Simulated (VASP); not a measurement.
Here is a VASP 6.6.1 calculation.

The input INCAR:

```
SYSTEM = Mg
ALGO = Normal
DIPOL = 0.5 0.5 0.353
EDIFF = 1E-7
EDIFFG = -0.025
ENCUT = 520
GGA = PE
GGA_COMPAT = .False.
IBRION = 2
IDIPOL = 3
ISIF = 2
ISMEAR = 0
LASPH = .True.
LCHARG = .False.
LDIPOL = .True.
LREAL = .False.
LWAVE = .False.
NELM = 120
NELMDL = -8
NELMIN = 4
NSW = 36
PREC = Accurate
SIGMA = 0.1
```

File KPOINTS:

```
k-points
0
Gamma
  6 6 1
  0 0 0
```

POSCAR

```
Mg
1.0
    6.4201385733      0.0000000000      0.0000000000
   -3.2100692866      5.5600031003      0.0000000000
    0.0000000000      0.0000000000     23.2147784448
Mg
17
Selective dynamics
Direct
    0.3333333333      0.1666666667      0.1723040351  F F F
    0.3333333333      0.6666666667      0.1723040351  F F F
    0.8333333333      0.1666666667      0.1723040351  F F F
    0.8333333333      0.6666666667      0.1723040351  F F F
    0.1666666667      0.3333333333      0.2829644269  F F F
    0.1666666667      0.8333333333      0.2829644269  F F F
    0.6666666667      0.3333333333      0.2829644269  F F F
    0.6666666667      0.8333333333      0.2829644269  F F F
    0.3333333333      0.1666666667      0.3920793236  F F F
    0.3333333333      0.6666666667      0.3920793236  F F F
    0.8333333333      0.1666666667      0.3920793236  F F F
    0.8333333333      0.6666666667      0.3920793236  F F F
    0.1666666667      0.3333333333      0.5046258991  F F F
    0.1666666667      0.8333333333      0.5046258991  F F F
    0.6666666667      0.3333333333      0.5046258991  F F F
    0.6666666667      0.8333333333      0.5046258991  F F F
    0.5000000000      0.5000000000      0.5999818086  F F T
```

Potentials or basis: VASP PAW PBE potentials, release 64 (Mg).

Run with:

```sh
$ cat potpaw_PBE.64/Mg/POTCAR > POTCAR
$ mpirun -np 1 vasp_std > vasp.out
```

Q: Estimate the energy gained by relaxing.

A: 3.3 meV/atom.

Q: Predict the band gap on the k mesh.

A: Zero (bands 17 and 18 overlap by 0.65 eV).

Final structure:
```
Mg
1.0
     6.42014    0.00000    0.00000
    -3.21007    5.56000    0.00000
     0.00000    0.00000   23.21478
Mg
17
Cartesian
  1.6050 0.9267 4.0000
  0.0000 3.7067 4.0000
  4.8151 0.9267 4.0000
  3.2101 3.7067 4.0000
  0.0000 1.8533 6.5690
  -1.6050 4.6333 6.5690
  3.2101 1.8533 6.5690
  1.6050 4.6333 6.5690
  1.6050 0.9267 9.1020
  0.0000 3.7067 9.1020
  4.8151 0.9267 9.1020
  3.2101 3.7067 9.1020
  0.0000 1.8533 11.7148
  -1.6050 4.6333 11.7148
  3.2101 1.8533 11.7148
  1.6050 4.6333 11.7148
  1.6050 2.7800 14.1709
```

Time and hardware: the PBE relaxation behind this (17 atoms in its input) needed 18 min of wall time on one MPI rank of Intel Xeon 6975P-C (Granite Rapids). The host was shared, so the time is rough.
